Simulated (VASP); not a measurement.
# Cu (Fm-3m) in VASP: a series of runs

Cu is run at these levels: PBEsol; tasks: single point, relaxation of cell and atoms.

Program: VASP 6.6.1. These are calculated values, not measurements. Logs are shortened: lines on timing, memory, paths and dates and some standing lists are left out, and cuts for length are marked.

## 1. The cell of the first run

The structure is cubic, space group Fm-3m (No. 225). The conventional cell has a = 3.564 Å, b = 3.564 Å, c = 3.564 Å, α = 90.00°, β = 90.00°, γ = 90.00°. Within 3.3 Å of Cu (site symmetry m-3m) lie 12 Cu at 2.52 Å.

## 2. Single point, PBEsol

Input file INCAR:

```
SYSTEM = Cu
  ALGO = Normal
  EDIFF = 1E-6
  ENCUT = 600
  GGA = PS
  GGA_COMPAT = .FALSE.
  ISIF = 2
  ISMEAR = -1
  LASPH = .TRUE.
  LCHARG = .FALSE.
  LREAL = .FALSE.
  LWAVE = .FALSE.
  NBANDS = 12
  NELM = 120
  PREC = Accurate
  SIGMA = 0.05
```

Input file KPOINTS:

```
k-points
0
G
  24 24 24
  0 0 0
```

Input file POSCAR:

```
Cu
1.0
    0.0000000000      1.7818142298      1.7818142298
    1.7818142298      0.0000000000      1.7818142298
    1.7818142298      1.7818142298      0.0000000000
Cu
1
Direct
    0.0000000000      0.0000000000      0.0000000000
```

Potentials or basis: VASP PAW PBE potentials, release 64 (Cu).

The run is started by

```bash
$ cat potpaw_PBE.64/Cu/POTCAR > POTCAR
$ mpirun -np 1 vasp_std > vasp.out
```

OUTCAR:

```text
SYSTEM = Cu
   EDIFF = 1E-6
   ENCUT = 600
   GGA = PS
   ISIF = 2
   ISMEAR = -1
   LASPH = .TRUE.
   LREAL = .FALSE.
   NELM = 120
   PREC = Accurate

 ion  position               nearest neighbor table
   1  0.000  0.000  0.000-

  LATTYP: Found a face centered cubic cell.
 ALAT       =     3.5636284596

  Lattice vectors:

 A1 = (   0.0000000000,   1.7818142298,   1.7818142298)
 A2 = (   1.7818142298,   0.0000000000,   1.7818142298)
 A3 = (   1.7818142298,   1.7818142298,   0.0000000000)

Analysis of symmetry for initial positions (statically):
=====================================================================
 Subroutine PRICEL returns:
 Original cell was already a primitive cell.

 Routine SETGRP: Setting up the symmetry group for a
 face centered cubic supercell.

 Subroutine GETGRP returns: Found 48 space group operations
 (whereof 48 operations were pure point group operations)
 out of a pool of 48 trial point group operations.

The static configuration has the point symmetry O_h .

Analysis of symmetry for dynamics (positions and initial velocities):
=====================================================================
 Subroutine PRICEL returns:
 Original cell was already a primitive cell.

 Routine SETGRP: Setting up the symmetry group for a
 face centered cubic supercell.

 Subroutine GETGRP returns: Found 48 space group operations
 (whereof 48 operations were pure point group operations)
 out of a pool of 48 trial point group operations.

The dynamic configuration has the point symmetry O_h .

 Subroutine INISYM returns: Found 48 space group operations
 (whereof 48 operations are pure point group operations),
 and found     1 'primitive' translations

----------------------------------------------------------------------------------------

                                     Primitive cell

  volume of cell :      11.3140

  direct lattice vectors                    reciprocal lattice vectors
     0.000000000  1.781814230  1.781814230    -0.280612867  0.280612867  0.280612867
     1.781814230  0.000000000  1.781814230     0.280612867 -0.280612867  0.280612867
     1.781814230  1.781814230  0.000000000     0.280612867  0.280612867 -0.280612867

  length of vectors
     2.519865849  2.519865849  2.519865849     0.486035743  0.486035743  0.486035743

  position of ions in fractional coordinates (direct lattice)
     0.000000000  0.000000000  0.000000000

  ion indices of the primitive-cell ions
   primitive index   ion index
                 1           1

----------------------------------------------------------------------------------------

 KPOINTS: k-points

Automatic generation of k-mesh.
 Grid dimensions read from file:
 generate k-points for:   24   24   24

 Generating k-lattice:

  Cartesian coordinates                     Fractional coordinates (reciprocal lattice)
    -0.011692203  0.011692203  0.011692203     0.041666667  0.000000000  0.000000000
     0.011692203 -0.011692203  0.011692203     0.000000000  0.041666667  0.000000000
     0.011692203  0.011692203 -0.011692203     0.000000000  0.000000000  0.041666667

  Length of vectors
     0.020251489  0.020251489  0.020251489

  Shift w.r.t. Gamma in fractional coordinates (k-lattice)
     0.000000000  0.000000000  0.000000000

 Subroutine IBZKPT returns following result:
 ===========================================

 Found    413 irreducible k-points:

 Following reciprocal coordinates:
            Coordinates               Weight
  0.000000  0.000000  0.000000      1.000000
  0.041667  0.000000  0.000000      8.000000
  0.083333  0.000000  0.000000      8.000000
  0.125000  0.000000  0.000000      8.000000
  0.166667  0.000000  0.000000      8.000000
  0.208333  0.000000  0.000000      8.000000
[... 16 lines left out ...]
  0.416667  0.041667  0.000000     24.000000
  0.458333  0.041667  0.000000     24.000000
 [... further k-points ...]
   k-points           NKPTS =    413   k-points in BZ     NKDIM =    413   number of bands    NBANDS=     12
   number of dos      NEDOS =    301   number of ions     NIONS =      1
   total plane-waves  NPLWV =   8000
   dimension x,y,z NGX =    20 NGY =   20 NGZ =   20
   dimension x,y,z NGXF=    40 NGYF=   40 NGZF=   40
   ions per type =               1
   NGX,Y,Z   is equivalent  to a cutoff of  13.19, 13.19, 13.19 a.u.
   NGXF,Y,Z  is equivalent  to a cutoff of  26.39, 26.39, 26.39 a.u.
 SYSTEM =  Cu
   PREC   = accura    normal or accurate (medium, high low for compatibility)
   ISTART =      0    job   : 0-new  1-cont  2-samecut
   ICHARG =      2    charge: 1-file 2-atom 10-const
   ISPIN  =      1    spin polarized calculation?
   LNONCOLLINEAR =      F non collinear calculations
   LSORBIT =      F    spin-orbit coupling
   LASPH  =      T    aspherical Exc in radial PAW
   ENCUT  =  600.0 eV  44.10 Ry    6.64 a.u.   5.03  5.03  5.03*2*pi/ulx,y,z
   NELM   =    120;   NELMIN=  2; NELMDL= -5     # of ELM steps
   EDIFF  = 0.1E-05   stopping-criterion for ELM
   LREAL  =      F    real-space projection
   EDIFFG = 0.1E-04   stopping-criterion for IOM
   NSW    =      0    number of steps for IOM
   IBRION =     -1    ionic relax: 0-MD 1-quasi-New 2-CG
   NFREE  =      0    steps in history (QN), initial steepest desc. (CG)
   ISIF   =      2    stress and relaxation
   ISYM   =      2    0-nonsym 1-usesym 2-fastsym
   POTIM  = 0.5000    time-step for ionic-motion
   TEBEG  =    0.0;   TEEND  =   0.0 temperature during run
   PSTRESS=    0.0 pullay stress
   NELECT =      11.0000    total number of electrons
   NUPDOWN=      -1.0000    fix difference up-down
   EMIN   =  10.00;   EMAX   =-10.00  energy-range for DOS
   EFERMI =   0.00;   METHOD = LEGACY
   ISMEAR =    -1;   SIGMA  =   0.05  broadening in eV -4-tet -1-fermi 0-gaus
   EFERMI_NEDOS =   21; number of points for ismear=-14 and -15
   IALGO  =     38    algorithm
   IMIX   =      4    mixing-type and parameters
     AMIX     =   0.40;   BMIX     =  1.00
     AMIX_MAG =   1.60;   BMIX_MAG =  1.00
  volume/ion in A,a.u.               =      11.31        76.35
  Fermi-wavevector in a.u.,A,eV,Ry     =   1.621810  3.064776 35.786964  2.630268
  Thomas-Fermi vector in A             =   2.715525
   LORBIT       =      0    0 simple, 1 ext, 2 COOP (PROOUT), +10 PAW based schemes
   GGA     = PS    functional components
   LHFCALC =     F    Hartree Fock is set to
   AEXX    =    0.0000 exact exchange contribution
   IVDW    =     0    specifies the selected vdW correction
   LEPSILON=     F    determine dielectric tensor
   LRPA    =     F    only Hartree local field effects (RPA)
 non-spin polarized calculation
  energy-cutoff  :      600.00
  volume of cell :       11.31
 maximum number of plane-waves:       391
   NGX =  9   NGY =  9   NGZ =  9

 number of electron      11.0000013 magnetization

 Free energy of the ion-electron system (eV)
  ---------------------------------------------------
  ext. energy  EPLUGINS =         0.00000000
  ---------------------------------------------------
  free energy    TOTEN  =        -4.31046145 eV

  energy without entropy =       -4.30836919  energy(sigma->0) =       -4.30941532

 E-fermi :   7.9537     XC(G=0): -13.1602

 val. band max:        7.9355625150   @ k =   0.5000   0.1667   0.0417
 cond. band min:       8.0089474559   @ k =  -0.4167   0.1250   0.0417
 fundamental gap:      0.0733849409
 Fermi energy:         7.9536767286

 k-point     1 :       0.0000    0.0000    0.0000
  band No.  band energies     occupation
      1      -1.7790      2.00000
      2       4.7827      2.00000
      3       4.7827      2.00000
      4       4.7827      2.00000
      5       5.6721      2.00000
      6       5.6721      2.00000
      7      30.8684      0.00000
      8      33.8188      0.00000
      9      33.8188      0.00000
     10      33.8188      0.00000
     11      36.3376      0.00000
     12      36.3376      0.00000

 k-point     2 :       0.0417    0.0000    0.0000
  band No.  band energies     occupation
      1      -1.7137      2.00000
      2       4.7679      2.00000
      3       4.7958      2.00000
      4       4.7958      2.00000
      5       5.6666      2.00000
      6       5.6666      2.00000
      7      30.5772      0.00000
      8      32.7740      0.00000
      9      33.5935      0.00000
     10      33.5935      0.00000
     11      36.6532      0.00000
     12      36.6532      0.00000

 k-point     3 :       0.0833    0.0000    0.0000
  band No.  band energies     occupation
      1      -1.5188      2.00000
      2       4.7259      2.00000
      3       4.8322      2.00000
      4       4.8322      2.00000
      5       5.6532      2.00000
      6       5.6532      2.00000
      7      29.2515      0.00000
      8      31.8845      0.00000
      9      33.1167      0.00000
     10      33.1167      0.00000
     11      37.3847      0.00000
     12      37.3847      0.00000

 k-point     4 :       0.1250    0.0000    0.0000
  band No.  band energies     occupation
      1      -1.1984      2.00000
      2       4.6636      2.00000
      3       4.8827      2.00000
      4       4.8827      2.00000
      5       5.6402      2.00000
      6       5.6402      2.00000
      7      27.1910      0.00000
      8      31.5921      0.00000
      9      32.6024      0.00000
     10      32.6024      0.00000
     11      38.2229      0.00000
     12      38.2315      0.00000

 k-point     5 :       0.1667    0.0000    0.0000
  band No.  band energies     occupation
      1      -0.7602      2.00000
      2       4.5926      2.00000
      3       4.9311      2.00000
      4       4.9311      2.00000
      5       5.6430      2.00000
      6       5.6430      2.00000
      7      24.9986      0.00000
      8      31.3800      0.00000
      9      32.1281      0.00000
     10      32.1281      0.00000
     11      38.1679      0.00000
     12      38.6842      0.00000
[... 228 lines left out ...]
      1       1.5293      2.00000
      2       4.6200      2.00000
      3       4.8696      2.00000
      4       4.9110      2.00000
      5       5.9348      2.00000
      6       6.0188      2.00000
      7      17.4710      0.00000
      8      29.6670      0.00000
      9      29.6994      0.00000
     10      32.1174      0.00000
     11      34.7452      0.00000
     12      36.7429      0.00000

 k-point    22 :       0.3750    0.0417    0.0000
  band No.  band energies     occupation
      1       2.0558      2.00000
      2       4.8146      2.00000
      3       4.8640      2.00000
      4       4.9264      2.00000
      5       6.1138      2.00000
      6       6.1254      2.00000
      7      15.6647      0.00000
      8      29.4416      0.00000
      9      29.5898      0.00000
     10      31.4618      0.00000
     11      34.4625      0.00000
     12      35.9393      0.00000

 k-point    23 :       0.4167    0.0417    0.0000
  band No.  band energies     occupation
      1       2.3978      2.00000
      2       4.7694      2.00000
      3       4.8210      2.00000
      4       5.3927      2.00000
      5       6.2114      2.00000
      6       6.3511      2.00000
      7      14.0445      0.00000
      8      29.2188      0.00000
      9      29.6244      0.00000
     10      30.8813      0.00000
     11      34.3130      0.00000
     12      35.2513      0.00000

 k-point    24 :       0.4583    0.0417    0.0000
  band No.  band energies     occupation
      1       2.5717      2.00000
      2       4.7385      2.00000
      3       4.7889      2.00000
      4       5.7933      2.00000
      5       6.2651      2.00000
      6       6.7364      2.00000
      7      12.7248      0.00000
      8      29.0303      0.00000
      9      29.7757      0.00000
     10      30.4270      0.00000
     11      34.2967      0.00000
     12      34.6874      0.00000

 [... further k-points ...]

------------------------ aborting loop because EDIFF is reached ----------------------------------------

  FORCE on cell =-STRESS in cart. coord.  units (eV):
  Direction    XX          YY          ZZ          XY          YZ          ZX
  --------------------------------------------------------------------------------------
  -------------------------------------------------------------------------------------
  Total        0.0577047      0.0577047      0.0577047     -0.0000000     -0.0000000      0.0000000
  in kB        8.1715506      8.1715506      8.1715506     -0.0000000     -0.0000000      0.0000000
  external PRESSURE =       8.1715506 kB  Pullay stress =       0.0000000 kB

 VOLUME and BASIS-vectors are now :
 -----------------------------------------------------------------------------
  energy-cutoff  :      600.00
  volume of cell :       11.31
      direct lattice vectors                 reciprocal lattice vectors
     0.000000000  1.781814230  1.781814230    -0.280612867  0.280612867  0.280612867
     1.781814230  0.000000000  1.781814230     0.280612867 -0.280612867  0.280612867
     1.781814230  1.781814230  0.000000000     0.280612867  0.280612867 -0.280612867

 POSITION                                       TOTAL-FORCE (eV/Angst)
 -----------------------------------------------------------------------------------
      0.00000      0.00000      0.00000         0.000000      0.000000      0.000000
 -----------------------------------------------------------------------------------
    total drift:                                0.000000     -0.000000      0.000000

  FREE ENERGIE OF THE ION-ELECTRON SYSTEM (eV)
  ---------------------------------------------------
  free  energy   TOTEN  =        -4.3104614483 eV

  energy  without entropy=       -4.3083691945  energy(sigma->0) =       -4.30941532
```

Wall time 52 s (1 thread of Intel Xeon 8481C, shared host); peak memory 0.18 GiB.

Results:

* Free energy: -4.3105 eV
* Pressure: 0.8 GPa
* Band gap on the k mesh: zero (an odd number of electrons rules out a gap without spin polarisation)

Caveat: the PAW data sets were made with another functional, which shifts forces and pressure a little.

## 3. Relaxation of cell and atoms, PBEsol

This run uses another cell than the first one, of 11.81 Å³/atom.

Input file INCAR:

```
PREC = Accurate
ENCUT = 600
EDIFF = 1E-7
ISMEAR = -1
SIGMA = 0.05
LREAL = False
LASPH = True
NELM = 120
ALGO = Normal
ISIF = 3
LWAVE = False
LCHARG = False
GGA = PS
IBRION = 2
NSW = 100
EDIFFG = -0.003
GGA_COMPAT = False
NELMIN = 4
```

Input file KPOINTS:

```
Automatic mesh
0
Gamma
  24 24 24
```

Input file POSCAR:

```
Cu
1.0
    0.0000000000      1.8074800000      1.8074800000
    1.8074800000      0.0000000000      1.8074800000
    1.8074800000      1.8074800000      0.0000000000
Cu
1
Direct
    0.0000000000      0.0000000000      0.0000000000
```

Potentials or basis: VASP PAW PBE potentials, release 64 (Cu).

The run is started by

```bash
$ cat potpaw_PBE.64/Cu/POTCAR > POTCAR
$ mpirun -np 1 vasp_std > vasp.out
```

It took 96 s on 1 thread of Intel Xeon 8481C, shared host; peak memory 0.18 GiB.

Results (log left out):

| Quantity | Value |
| --- | --- |
| Free energy | -4.3108 eV |
| Relaxed volume | 11.37 Å³/atom |
| Relaxed cell | a = 2.524 Å, b = 2.524 Å, c = 2.524 Å, α = 60.00°, β = 60.00°, γ = 60.00° |
| Space group after relaxing (to 0.1 Å) | Fm-3m (No. 225) |
| Energy gained by relaxing | 8.2 meV/atom |
| Ionic steps | 3 |
| Pressure after relaxing | 0.0 GPa |
| Band gap on the k mesh | zero (an odd number of electrons rules out a gap without spin polarisation) |

Step by step:
```
step  energy change (eV)  largest force (eV/Å)  pressure (GPa)  volume (Å³)
   1              0.0000                0.0000           -5.70        11.81
   2             -0.0050                0.0000            4.02        11.11
   3             -0.0082                0.0000            0.00        11.37
```

Final structure:
```xyz
1
Lattice="0.0000 1.7846 1.7846 1.7846 0.0000 1.7846 1.7846 1.7846 0.0000" Properties=species:S:1:pos:R:3 pbc="T T T"
Cu    0.0000    0.0000    0.0000
```

Levels at points of the mesh, in eV from the Fermi level:
| k point | band 2 | band 3 | band 4 | band 5 | band 6 | band 7 | band 8 | band 9 |
| --- | --- | --- | --- | --- | --- | --- | --- | --- |
| (0.00, 0.00, 0.00) | -3.16 | -3.16 | -3.16 | -2.27 | -2.27 | 22.88 | 25.79 | 25.79 |
| (0.50, 0.00, 0.00) | -3.19 | -3.19 | -1.67 | -1.67 | -1.16 | 3.92 | 21.35 | 22.61 |
| (0.50, 0.50, 0.00) | -4.64 | -1.69 | -1.52 | -1.52 | 1.42 | 7.36 | 13.32 | 13.32 |

Caveat: the PAW data sets were made with another functional, which shifts forces and pressure a little.

The gap in the log of VASP goes by the Fermi energy; the results here count the filled bands.